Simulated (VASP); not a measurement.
# Ru: relaxation of the atoms with PBE

The system is Ru, a slab with vacuum.

```
Ru
1.0
     2.72116    0.00000    0.00000
     0.00000    4.29600    0.00000
     0.00000    0.00000   18.49870
Ru
6
Direct
  0.75000 0.75000 0.35138
  0.25000 0.25000 0.39384
  0.25000 0.75000 0.47877
  0.75000 0.25000 0.52123
  0.75000 0.75000 0.60616
  0.25000 0.25000 0.64862
```

| Quantity | Value |
| --- | --- |
| Program | VASP 6.6.1 |
| Task | relaxation of the atoms |
| Functional | PBE |
| Potentials or basis | VASP PAW PBE potentials, release 64 (Ru_pv) |
| Cutoff | 520 eV |
| k mesh | 12 × 8 × 1 |
| Occupations | fermi-dirac, width 0.1 eV |
| Spin | no spin polarisation |
| Dipole correction | yes |
| Further INCAR settings | ALGO = Normal; EDIFF = 1e-06; IBRION = 2; EDIFFG = -0.01; NSW = 60 |

- Energy gained by relaxing: 23.4 meV/atom
- Ionic steps: 8
- Largest force after relaxing: 0.005 eV/Å
- Band gap on the k mesh: zero (bands 42 and 43 overlap by 1.26 eV)

Forces in eV/Å, atoms in the order of the input:
```
Ru   0.000  0.000 -0.003
Ru   0.000  0.000  0.003
Ru   0.000  0.000 -0.005
Ru   0.000  0.000  0.005
Ru   0.000  0.000 -0.003
Ru   0.000  0.000  0.003
```

Step by step:
```csv
step,energy change (eV),largest force (eV/Å),pressure (GPa)
1,0.0000,1.0038,-4.25
2,-0.0832,0.6458,-3.38
3,-0.1293,0.3291,-2.01
4,-0.1394,0.0786,-1.74
5,-0.1399,0.0591,-1.66
6,-0.1399,0.0562,-1.66
7,-0.1403,0.0166,-1.55
8,-0.1404,0.0046,-1.52
```

Final structure:
```yaml
crystal:
  lattice:
    - [2.72116, 0.00000, 0.00000]
    - [0.00000, 4.29600, 0.00000]
    - [0.00000, 0.00000, 18.49870]
  atoms:
    - { symbol: Ru, position: [0.75000, 0.75000, 0.35850] }
    - { symbol: Ru, position: [0.25000, 0.25000, 0.39340] }
    - { symbol: Ru, position: [0.25000, 0.75000, 0.48005] }
    - { symbol: Ru, position: [0.75000, 0.25000, 0.51995] }
    - { symbol: Ru, position: [0.75000, 0.75000, 0.60660] }
    - { symbol: Ru, position: [0.25000, 0.25000, 0.64150] }
```

Levels at points of the mesh, in eV from the Fermi level:
```csv
k point,band 38,band 39,band 40,band 41,band 42,band 43,band 44,band 45,band 46,band 47
"(0.00, 0.00, 0.00)",-1.36,-1.34,-0.91,-0.85,-0.69,-0.53,-0.46,0.06,0.08,1.23
"(0.50, 0.00, 0.00)",-0.96,-0.01,-0.01,0.03,0.03,1.04,1.04,1.40,1.40,1.73
"(0.00, 0.50, 0.00)",-1.30,-0.82,-0.82,-0.54,-0.54,0.28,0.28,0.32,0.32,0.69
"(0.50, 0.50, 0.00)",-0.87,0.10,0.10,0.61,0.61,1.06,1.06,1.48,1.48,1.84
```

Wall time 6.4 min on 4 MPI ranks on Intel(R) Xeon(R) Platinum 8488C (Sapphire Rapids), on a shared host, peak memory 0.44 GiB a rank.
